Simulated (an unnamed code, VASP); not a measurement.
Si3Cl2: VASP beside the unnamed code

```
Si Cl
1.0
     3.31789    1.91558    2.61398
    -3.31789    1.91558    2.61398
     0.00000   -3.83117    2.61398
Si Cl
3 2
Direct
  0.50000 0.26066 0.73934
  0.73934 0.50000 0.26066
  0.26066 0.73934 0.50000
  0.17770 0.17770 0.17770
  0.82230 0.82230 0.82230
```

Change from the starting cell: species swapped into the Ni3S2 type (R32, No. 155).

Alike in both runs: functional PBE; k mesh 4 × 4 × 4; occupations gaussian, width 0.2 eV; no spin polarisation.

The unnamed code relaxed the structure, and its values are those at the end. VASP's run is a single point on that final structure, the one shown.

```csv
,VASP,unnamed code
version,VASP 6.6.1,unnamed code
potentials or method,"VASP PAW PBE potentials, release 64 (Si, Cl), cutoff 500 eV","scalar-relativistic, plane waves, PAW"
valence electrons in the cell,26,26
```

```tsv
	VASP	unnamed code	unnamed code less VASP
gap on the k mesh at the Fermi level (eV)	none	none	-
pressure (GPa)	-0.1	-0.1	+0.04
rms of the force components (eV/Å)	0.008	0.008	-0.0007
```

A gap of «none» marks a metal or a gap that the smearing closes.

Time and hardware:

|  | VASP | unnamed code |
| --- | --- | --- |
| wall time | not given | 8.4 s |
| run on | 1 core | 1 thread |
| processor | Intel Xeon Platinum 8488C (Sapphire Rapids) | AMD EPYC 9R45 (Zen 5) |
| launch command | `mpirun -np 1 vasp_std > vasp.out` | `dft run input.yaml --threads 1 --pin off --max-ram 2560MiB --backend cpu --events-out ev --progress --plain --runs-dir out` |

Each time is that of a single run on a host shared with other jobs, which can slow it. The unnamed code's time covers its whole relaxation, of 8 steps. The unnamed code was a development build.
